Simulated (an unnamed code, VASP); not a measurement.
# ZnS in VASP and in the unnamed code

```xyz
4
Lattice="3.7639 0.0000 0.0000 -1.8820 3.2597 0.0000 0.0000 0.0000 6.1859" Properties=species:S:1:pos:R:3 pbc="T T T"
Zn    0.0000    2.1731    0.0067
Zn    1.8820    1.0866    3.0996
S     0.0000    2.1731    2.3192
S     1.8820    1.0866    5.4121
```

Change from the starting cell: volume scaled by 0.94, LAPW.

Alike in both runs: task single point; functional PBE; k mesh 10 × 10 × 6; occupations fermi-dirac, width 0.05 eV; no spin polarisation.

|  | VASP | unnamed code |
| --- | --- | --- |
| version | VASP 6.6.1 | unnamed code |
| potentials or method | VASP PAW PBE potentials, release 64 (Zn, S), cutoff 520 eV | all-electron LAPW, scalar-relativistic |

|  | VASP | unnamed code | unnamed code less VASP |
| --- | --- | --- | --- |
| gap on the k mesh at the Fermi level (eV) | 2.36 | 2.35 | -0.004 |
| pressure (GPa) | 5.1 | 4.9 | -0.17 |
| rms of the force components (eV/Å) | 0.003 | 0.002 | -0.0007 |

Atom by atom the forces differ by 0.001 eV/Å (rms over components). The unnamed code ran all-electron here, and VASP with PAW potentials.

Run times:

|  | VASP | unnamed code |
| --- | --- | --- |
| wall time | not given | 65 s |
| run on | 1 core | 1 thread |
| processor | Intel Xeon 8259CL | Intel Xeon Platinum 8375C (Ice Lake) |
| launch command | `mpirun -np 1 vasp_std > vasp.out` | `dft run input.yaml --threads 1 --pin off --max-ram 3072MiB --backend cpu --events-out ev --progress --plain --runs-dir out` |

Each run was timed once on a shared host, so it is rough. A time includes anything else that the run computed. The unnamed code was a development build.
